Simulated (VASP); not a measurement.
Here is a VASP 6.6.1 calculation.

Contents of POSCAR:

```
HfO2
1.0
    0.0000000000      2.5575000000      2.5575000000
    2.5575000000      0.0000000000      2.5575000000
    2.5575000000      2.5575000000      0.0000000000
Hf O
1 2
Direct
    0.0000000000      0.0000000000      0.0000000000
    0.7500000000      0.7500000000      0.7500000000
    0.2500000000      0.2500000000      0.2500000000
```

File INCAR.step1:

```
SYSTEM = HfO2
PREC     = Accurate       ! precision mode
ENCUT    = 520            ! plane-wave cutoff, eV
EDIFF    = 1E-5           ! SCF threshold, eV
ISMEAR   = -1             ! smearing method
SIGMA    = 0.05           ! smearing width, eV
LREAL    = .False.        ! projectors in reciprocal space
LASPH    = .True.         ! aspherical terms in the spheres
NELM     = 80             ! most SCF steps
ALGO     = Normal         ! electronic algorithm
ISIF     = 2              ! what is computed and relaxed
LWAVE    = .True.         ! write WAVECAR
LCHARG   = .False.        ! write CHGCAR
GGA      = PE             ! functional
NBANDS   = 18             ! bands
```

Contents of INCAR.step2:

```
SYSTEM = HfO2
PREC     = Accurate       ! precision mode
ENCUT    = 520            ! plane-wave cutoff, eV
EDIFF    = 1E-6           ! SCF threshold, eV
ISMEAR   = -1             ! smearing method
SIGMA    = 0.05           ! smearing width, eV
LREAL    = .False.        ! projectors in reciprocal space
LASPH    = .True.         ! aspherical terms in the spheres
NELM     = 80             ! most SCF steps
ALGO     = Normal         ! electronic algorithm
ISIF     = 2              ! what is computed and relaxed
LWAVE    = .False.        ! write WAVECAR
LCHARG   = .False.        ! write CHGCAR
GGA      = PE             ! functional
LHFCALC  = .True.         ! exact exchange
AEXX     = 0.25           ! exact-exchange fraction
PRECFOCK = Normal       
ISTART   = 1            
NBANDS   = 18             ! bands
```

File KPOINTS:

```
regular mesh
0
Gamma
  5 5 5
  0 0 0
```

Potentials or basis: VASP PAW PBE potentials, release 64 (Hf_pv, O).

Run with:

```bash
$ cat potpaw_PBE.64/Hf_pv/POTCAR potpaw_PBE.64/O/POTCAR > POTCAR
$ cp INCAR.step1 INCAR
$ mpirun -np 1 vasp_std > vasp.out
$ cp INCAR.step2 INCAR
$ mpirun -np 1 vasp_std > vasp.out
```

(1) What does it give for the pressure?

(2) Predict the band gap on the k mesh.

Results:

(1) -13.3 GPa.

(2) 6.36 eV (least direct gap 6.67 eV).

Caveat: the k points lie up to 0.43 Å⁻¹ apart; the PAW data sets were made with another functional, which shifts forces and pressure a little; spin-orbit coupling is left out, which moves the levels of the heavy elements; an odd mesh through Γ misses points on the zone boundary, where band edges can lie.

Run time: the PBE0 single point behind this (3 atoms in its input) needed 11 min of wall time on one MPI rank of Intel Xeon 6975P-C (Granite Rapids). The host was shared, so the time is rough.
